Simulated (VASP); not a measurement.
Set up this calculation in VASP 6.6.1, as the native input.

```
Task                   : single point
Functional             : r2SCAN
Potentials or basis    : VASP PAW PBE potentials, release 64 (Si, C)
Cutoff                 : 520 eV
k mesh                 : 12 × 12 × 12
Occupations            : gaussian, width 0.05 eV
Spin                   : no spin polarisation
Dipole correction      : no
Further INCAR settings : ALGO = Normal; EDIFF = 1e-07; NBANDS = 11
```

Crystal: SiC.

```
Si C
1.0
     0.02446    2.17400    2.17400
     2.19846    0.00000    2.19846
     2.17400    2.17400    0.02446
Si C
1 1
Cartesian
  0.0000 0.0000 0.0000
  3.2977 3.2610 3.2977
```

This cell differs from its parent crystal: strain +0.0225 x Voigt [0, 0, 0, 0, 1, 0].

These files were run (other wordings do the same):

POSCAR

```
SiC
1.0
    0.0244575000      2.1740000000      2.1740000000
    2.1984575000      0.0000000000      2.1984575000
    2.1740000000      2.1740000000      0.0244575000
Si C
1 1
Direct
    0.0000000000      0.0000000000      0.0000000000
    0.7500000000      0.7500000000      0.7500000000
```

INCAR.step1

```
PREC = Accurate ; ENCUT = 520
ISMEAR = 0 ; SIGMA = 0.05
LREAL = F ; LASPH = T
NELM = 80 ; NBANDS = 11
GGA = PE ; ALGO = Normal
EDIFF = 1E-4 ; LWAVE = T
LCHARG = F
```

INCAR.step2

```
PREC = Accurate ; ENCUT = 520
EDIFF = 1E-7 ; ISMEAR = 0
SIGMA = 0.05 ; LREAL = F
LASPH = T ; NELM = 80
ALGO = Normal ; ISIF = 2
LWAVE = F ; LCHARG = F
METAGGA = R2SCAN ; LMIXTAU = T
NBANDS = 11 ; ISTART = 1
```

KPOINTS

```
Automatic mesh
0
Gamma
  12 12 12
```

Potentials or basis: VASP PAW PBE potentials, release 64 (Si, C).

Launch:

```sh
$ cat potpaw_PBE.64/Si/POTCAR potpaw_PBE.64/C/POTCAR > POTCAR
$ cp INCAR.step1 INCAR
$ mpirun -np 1 vasp_std > vasp.out
$ cp INCAR.step2 INCAR
$ mpirun -np 1 vasp_std > vasp.out
```

Results of the run:

```yaml
Pressure: 1.3 GPa
Largest_force: 0.178 eV/Å
Band_gap_on_the_k_mesh: 1.63 eV (least direct gap 4.86 eV)
```

Caveat: the cell differs from its parent crystal (strain +0.0225 x Voigt [0, 0, 0, 0, 1, 0]); the PAW data sets were made with another functional, which shifts forces and pressure a little.

Wall time 6.6 min on 1 thread of AMD EPYC 7R43 64-Core Processor (Zen 3) (shared host), peak memory 0.15 GiB.
